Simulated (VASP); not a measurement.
# Mn (Pm-3m) in VASP: further runs

The runs below take Mn through single point, with PBE.

Program: VASP 6.6.1. These are calculated values, not measurements. Logs are shortened: lines on timing, memory, paths and dates and some standing lists are left out, and cuts for length are marked.

## 1. The cell of the first run

The structure is cubic, space group Pm-3m (No. 221). Conventional cell: a = 2.237 Å, b = 2.237 Å, c = 2.237 Å, α = 90.00°, β = 90.00°, γ = 90.00°. Within 3.0 Å of Mn (site symmetry m-3m) lie 6 Mn at 2.24 Å.

This isn't the form of Mn at room conditions, which is a 58-atom cubic cell.

## 2. Single point, PBE

INCAR reads:

```
PREC = Accurate ; ENCUT = 520
EDIFF = 1E-6 ; ISMEAR = -1
SIGMA = 0.06122561905347299 ; LREAL = F
LASPH = T ; NELM = 100
ALGO = Normal ; ISIF = 2
LWAVE = F ; LCHARG = F
GGA = PE ; NBANDS = 12
```

KPOINTS reads:

```
regular mesh
0
Gamma
  47 47 47
```

POSCAR reads:

```
Mn
1.0
    2.2367772267      0.0000000000      0.0000000000
    0.0000000000      2.2367772267      0.0000000000
    0.0000000000      0.0000000000      2.2367772267
Mn
1
Direct
    0.0000000000      0.0000000000      0.0000000000
```

Potentials or basis: VASP PAW PBE potentials, release 64 (Mn_pv).

Launch:

```sh
> cat potpaw_PBE.64/Mn_pv/POTCAR > POTCAR
> mpirun -np 1 vasp_std > vasp.out
```

OUTCAR:

```text
PREC = Accurate
   ENCUT = 520
   EDIFF = 1E-6
   ISMEAR = -1
   LREAL = F
   LASPH = T
   NELM = 100
   ISIF = 2
   GGA = PE

 ion  position               nearest neighbor table
   1  0.000  0.000  0.000-

  LATTYP: Found a simple cubic cell.
 ALAT       =     2.2367772267

  Lattice vectors:

 A1 = (   2.2367772267,   0.0000000000,   0.0000000000)
 A2 = (   0.0000000000,   2.2367772267,   0.0000000000)
 A3 = (   0.0000000000,   0.0000000000,   2.2367772267)

Analysis of symmetry for initial positions (statically):
=====================================================================
 Subroutine PRICEL returns:
 Original cell was already a primitive cell.

 Routine SETGRP: Setting up the symmetry group for a
 simple cubic supercell.

 Subroutine GETGRP returns: Found 48 space group operations
 (whereof 48 operations were pure point group operations)
 out of a pool of 48 trial point group operations.

The static configuration has the point symmetry O_h .

Analysis of symmetry for dynamics (positions and initial velocities):
=====================================================================
 Subroutine PRICEL returns:
 Original cell was already a primitive cell.

 Routine SETGRP: Setting up the symmetry group for a
 simple cubic supercell.

 Subroutine GETGRP returns: Found 48 space group operations
 (whereof 48 operations were pure point group operations)
 out of a pool of 48 trial point group operations.

The dynamic configuration has the point symmetry O_h .

 Subroutine INISYM returns: Found 48 space group operations
 (whereof 48 operations are pure point group operations),
 and found     1 'primitive' translations

----------------------------------------------------------------------------------------

                                     Primitive cell

  volume of cell :      11.1910

  direct lattice vectors                    reciprocal lattice vectors
     2.236777227  0.000000000  0.000000000     0.447071791  0.000000000  0.000000000
     0.000000000  2.236777227  0.000000000     0.000000000  0.447071791  0.000000000
     0.000000000  0.000000000  2.236777227     0.000000000  0.000000000  0.447071791

  length of vectors
     2.236777227  2.236777227  2.236777227     0.447071791  0.447071791  0.447071791

  position of ions in fractional coordinates (direct lattice)
     0.000000000  0.000000000  0.000000000

  ion indices of the primitive-cell ions
   primitive index   ion index
                 1           1

----------------------------------------------------------------------------------------

 KPOINTS: regular mesh

Automatic generation of k-mesh.
 Grid dimensions read from file:
 generate k-points for:   47   47   47

 Generating k-lattice:

  Cartesian coordinates                     Fractional coordinates (reciprocal lattice)
     0.009512166  0.000000000  0.000000000     0.021276596  0.000000000  0.000000000
     0.000000000  0.009512166  0.000000000     0.000000000  0.021276596  0.000000000
     0.000000000  0.000000000  0.009512166     0.000000000  0.000000000  0.021276596

  Length of vectors
     0.009512166  0.009512166  0.009512166

  Shift w.r.t. Gamma in fractional coordinates (k-lattice)
     0.000000000  0.000000000  0.000000000

 Subroutine IBZKPT returns following result:
 ===========================================

 Found   2600 irreducible k-points:

 Following reciprocal coordinates:
            Coordinates               Weight
  0.000000  0.000000  0.000000      1.000000
  0.021277  0.000000  0.000000      6.000000
  0.042553  0.000000  0.000000      6.000000
  0.063830  0.000000  0.000000      6.000000
  0.085106  0.000000  0.000000      6.000000
  0.106383  0.000000  0.000000      6.000000
[... 16 lines left out ...]
  0.468085  0.000000  0.000000      6.000000
  0.489362  0.000000  0.000000      6.000000
 [... further k-points ...]
   k-points           NKPTS =   2600   k-points in BZ     NKDIM =   2600   number of bands    NBANDS=     12
   number of dos      NEDOS =    301   number of ions     NIONS =      1
   total plane-waves  NPLWV =   5832
   dimension x,y,z NGX =    18 NGY =   18 NGZ =   18
   dimension x,y,z NGXF=    36 NGYF=   36 NGZF=   36
   ions per type =               1
   NGX,Y,Z   is equivalent  to a cutoff of  13.38, 13.38, 13.38 a.u.
   NGXF,Y,Z  is equivalent  to a cutoff of  26.76, 26.76, 26.76 a.u.
 SYSTEM =  unknown system
   PREC   = accura    normal or accurate (medium, high low for compatibility)
   ISTART =      0    job   : 0-new  1-cont  2-samecut
   ICHARG =      2    charge: 1-file 2-atom 10-const
   ISPIN  =      1    spin polarized calculation?
   LNONCOLLINEAR =      F non collinear calculations
   LSORBIT =      F    spin-orbit coupling
   LASPH  =      T    aspherical Exc in radial PAW
   ENCUT  =  520.0 eV  38.22 Ry    6.18 a.u.   4.16  4.16  4.16*2*pi/ulx,y,z
   NELM   =    100;   NELMIN=  2; NELMDL= -5     # of ELM steps
   EDIFF  = 0.1E-05   stopping-criterion for ELM
   LREAL  =      F    real-space projection
   EDIFFG = 0.1E-04   stopping-criterion for IOM
   NSW    =      0    number of steps for IOM
   IBRION =     -1    ionic relax: 0-MD 1-quasi-New 2-CG
   NFREE  =      0    steps in history (QN), initial steepest desc. (CG)
   ISIF   =      2    stress and relaxation
   ISYM   =      2    0-nonsym 1-usesym 2-fastsym
   POTIM  = 0.5000    time-step for ionic-motion
   TEBEG  =    0.0;   TEEND  =   0.0 temperature during run
   PSTRESS=    0.0 pullay stress
   NELECT =      13.0000    total number of electrons
   NUPDOWN=      -1.0000    fix difference up-down
   EMIN   =  10.00;   EMAX   =-10.00  energy-range for DOS
   EFERMI =   0.00;   METHOD = LEGACY
   ISMEAR =    -1;   SIGMA  =   0.06  broadening in eV -4-tet -1-fermi 0-gaus
   EFERMI_NEDOS =   21; number of points for ismear=-14 and -15
   IALGO  =     38    algorithm
   IMIX   =      4    mixing-type and parameters
     AMIX     =   0.40;   BMIX     =  1.00
     AMIX_MAG =   1.60;   BMIX_MAG =  1.00
  volume/ion in A,a.u.               =      11.19        75.52
  Fermi-wavevector in a.u.,A,eV,Ry     =   1.720943  3.252111 40.295636  2.961646
  Thomas-Fermi vector in A             =   2.797288
   LORBIT       =      0    0 simple, 1 ext, 2 COOP (PROOUT), +10 PAW based schemes
   GGA     = PE    functional components
   LHFCALC =     F    Hartree Fock is set to
   AEXX    =    0.0000 exact exchange contribution
   IVDW    =     0    specifies the selected vdW correction
   LEPSILON=     F    determine dielectric tensor
   LRPA    =     F    only Hartree local field effects (RPA)
 non-spin polarized calculation
  energy-cutoff  :      520.00
  volume of cell :       11.19
 maximum number of plane-waves:       312
 NGX is ok and might be reduce to    18
   NGX =  9   NGY =  9   NGZ =  9

 number of electron      13.0000003 magnetization

 Free energy of the ion-electron system (eV)
  ---------------------------------------------------
  ext. energy  EPLUGINS =         0.00000000
  ---------------------------------------------------
  free energy    TOTEN  =        -8.03727803 eV

  energy without entropy =       -8.01633450  energy(sigma->0) =       -8.02680626

 E-fermi :  10.3185     XC(G=0): -13.6466

 val. band max:       10.3183814457   @ k =   0.2766   0.1489   0.1489
 cond. band min:      10.3189396400   @ k =   0.4255   0.2766   0.0426
 fundamental gap:      0.0005581943
 Fermi energy:        10.3184763156

 k-point     1 :       0.0000    0.0000    0.0000
  band No.  band energies     occupation
      1     -37.3799      2.00000
      2     -37.3799      2.00000
      3     -37.3799      2.00000
      4       2.0241      2.00000
      5       6.3362      2.00000
      6       6.3362      2.00000
      7      12.1220      0.00000
      8      12.1220      0.00000
      9      12.1220      0.00000
     10      31.4838      0.00000
     11      31.4838      0.00000
     12      31.4838      0.00000

 k-point     2 :       0.0213    0.0000    0.0000
  band No.  band energies     occupation
      1     -37.3848      2.00000
      2     -37.3795      2.00000
      3     -37.3795      2.00000
      4       2.0398      2.00000
      5       6.3395      2.00000
      6       6.3472      2.00000
      7      12.1117      0.00000
      8      12.1117      0.00000
      9      12.1228      0.00000
     10      31.2953      0.00000
     11      31.5074      0.00000
     12      31.5074      0.00000

 k-point     3 :       0.0426    0.0000    0.0000
  band No.  band energies     occupation
      1     -37.3993      2.00000
      2     -37.3783      2.00000
      3     -37.3783      2.00000
      4       2.0868      2.00000
      5       6.3492      2.00000
      6       6.3803      2.00000
      7      12.0812      0.00000
      8      12.0812      0.00000
      9      12.1251      0.00000
     10      30.7946      0.00000
     11      31.5781      0.00000
     12      31.5781      0.00000
[... 286 lines left out ...]
 k-point    23 :       0.4681    0.0000    0.0000
  band No.  band energies     occupation
      1     -38.4180      2.00000
      2     -37.2875      2.00000
      3     -37.2875      2.00000
      4       6.4641      2.00000
      5       7.1113      2.00000
      6       9.1846      2.00000
      7      10.1495      1.88100
      8      10.1495      1.88100
      9      12.2993      0.00000
     10      17.5913      0.00000
     11      33.2624      0.00000
     12      38.0742      0.00000

 k-point    24 :       0.4894    0.0000    0.0000
  band No.  band energies     occupation
      1     -38.4270      2.00000
      2     -37.2866      2.00000
      3     -37.2866      2.00000
      4       6.5244      2.00000
      5       7.1188      2.00000
      6       9.2116      2.00000
      7      10.1339      1.90648
      8      10.1339      1.90648
      9      12.3009      0.00000
     10      17.4957      0.00000
     11      33.2324      0.00000
     12      38.0567      0.00000

 [... further k-points ...]

------------------------ aborting loop because EDIFF is reached ----------------------------------------

  FORCE on cell =-STRESS in cart. coord.  units (eV):
  Direction    XX          YY          ZZ          XY          YZ          ZX
  --------------------------------------------------------------------------------------
  -------------------------------------------------------------------------------------
  Total        1.0720170      1.0720170      1.0720170      0.0000000      0.0000000      0.0000000
  in kB      153.4772640    153.4772640    153.4772640      0.0000000      0.0000000      0.0000000
  external PRESSURE =     153.4772640 kB  Pullay stress =       0.0000000 kB

 VOLUME and BASIS-vectors are now :
 -----------------------------------------------------------------------------
  energy-cutoff  :      520.00
  volume of cell :       11.19
      direct lattice vectors                 reciprocal lattice vectors
     2.236777227  0.000000000  0.000000000     0.447071791  0.000000000  0.000000000
     0.000000000  2.236777227  0.000000000     0.000000000  0.447071791  0.000000000
     0.000000000  0.000000000  2.236777227     0.000000000  0.000000000  0.447071791

 POSITION                                       TOTAL-FORCE (eV/Angst)
 -----------------------------------------------------------------------------------
      0.00000      0.00000      0.00000         0.000000      0.000000      0.000000
 -----------------------------------------------------------------------------------
    total drift:                                0.000000      0.000000      0.000000

  FREE ENERGIE OF THE ION-ELECTRON SYSTEM (eV)
  ---------------------------------------------------
  free  energy   TOTEN  =        -8.0372780281 eV

  energy  without entropy=       -8.0163344956  energy(sigma->0) =       -8.02680626
```

Run time: 3.6 min. Hardware: 1 thread of Intel Xeon 8259CL, shared host; peak memory 0.43 GiB.

Results:

| Quantity | Value |
| --- | --- |
| Free energy | -8.0373 eV |
| Pressure | 15.3 GPa |
| Band gap on the k mesh | zero (an odd number of electrons rules out a gap without spin polarisation) |

Caveat: the cell stands under pressure; the run has no spin polarisation. Spin polarisation is off, so any magnetic state and its effect on volume and gap are missing.

## 3. Single point, PBE

This run uses another cell than the first one, of 11.43 Å³/atom.

INCAR reads:

```
SYSTEM = Mn
PREC = Accurate ; ENCUT = 520
EDIFF = 1E-6 ; ISMEAR = -1
SIGMA = 0.06122561905347299 ; LREAL = .FALSE.
LASPH = .TRUE. ; NELM = 100
ALGO = Normal ; ISIF = 2
LWAVE = .FALSE. ; LCHARG = .TRUE.
GGA = PE ; LELF = .TRUE.
LVHAR = .TRUE. ; NBANDS = 12
```

KPOINTS reads:

```
Automatic mesh
0
G
  47 47 47
  0 0 0
```

POSCAR reads:

```
Mn
1.0
    2.2525296980      0.0000000000      0.0000000000
    0.0000000000      2.2525296980      0.0000000000
    0.0000000000      0.0000000000      2.2525296980
Mn
1
Direct
    0.0000000000      0.0000000000      0.0000000000
```

Potentials or basis: VASP PAW PBE potentials, release 64 (Mn_pv).

Launch:

```sh
> cat potpaw_PBE.64/Mn_pv/POTCAR > POTCAR
> mpirun -np 1 vasp_std > vasp.out
```

Run time: 3.8 min. Hardware: 1 thread of Intel Xeon 8259CL, shared host; peak memory 0.43 GiB.

Results (log left out):

```
Free energy            : -8.0559 eV
Pressure               : 9.7 GPa
Band gap on the k mesh : zero (an odd number of electrons rules out a gap without spin polarisation)
```

Levels at points of the mesh, in eV from the Fermi level:
```
           k point  band 5  band 6  band 7  band 8  band 9  band 10
(0.00, 0.00, 0.00)   -3.87   -3.87    1.75    1.75    1.75    20.89
```

Caveat: the cell stands under pressure; the run has no spin polarisation.
